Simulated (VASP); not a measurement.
Here is a VASP 6.6.1 calculation.

File INCAR:

```
  PREC = Accurate
  ENCUT = 500
  EDIFF = 1E-6
  ISMEAR = 0
  SIGMA = 0.1
  LREAL = F
  LASPH = T
  NELM = 120
  ALGO = Normal
  ISIF = 2
  LWAVE = F
  LCHARG = T
  GGA = PE
  LELF = T
  LVHAR = T
  NBANDS = 20
  GGA_COMPAT = F
```

File KPOINTS:

```
Automatic mesh
0
Gamma
  4 4 4
```

The input POSCAR:

```
Si4Cl
1.0
   -2.9457009300      2.9457009300      2.9457009300
    2.9457009300     -2.9457009300      2.9457009300
    2.9457009300      2.9457009300     -2.9457009300
Si Cl
4 1
Direct
    0.0000000000      0.6305807800      0.0000000000
    0.3694192200      0.3694192200      0.3694192200
    0.0000000000      0.0000000000      0.6305807800
    0.6305807800      0.0000000000      0.0000000000
    0.0000000000      0.0000000000      0.0000000000
```

Potentials or basis: VASP PAW PBE potentials, release 64 (Si, Cl).

Command:

```bash
$ cat potpaw_PBE.64/Si/POTCAR potpaw_PBE.64/Cl/POTCAR > POTCAR
$ mpirun -np 1 vasp_std > vasp.out
```

Problem. What does it give for the band gap on the k mesh?

Solution. Zero (an odd number of electrons rules out a gap without spin polarisation).

Problem. Estimate the largest force.

Solution. 7.831 eV/Å.

Problem. Predict the pressure.

Solution. 21.5 GPa.

Forces on the atoms (eV/Å):
```
Si  -4.521  4.521 -4.521
Si   4.521  4.521  4.521
Si  -4.521 -4.521  4.521
Si   4.521 -4.521 -4.521
Cl   0.000  0.000  0.000
```

Caveat: the k points lie up to 0.38 Å⁻¹ apart, too coarse for converged energies and pressures of a metal; an odd number of electrons without spin polarisation forces a metal; a magnetic or distorted state may lie lower.

Timing: the PBE single point behind this (5 atoms in its input) took 13 s of wall time on one MPI rank of Intel Xeon 8481C. The host was shared, so the time is rough.
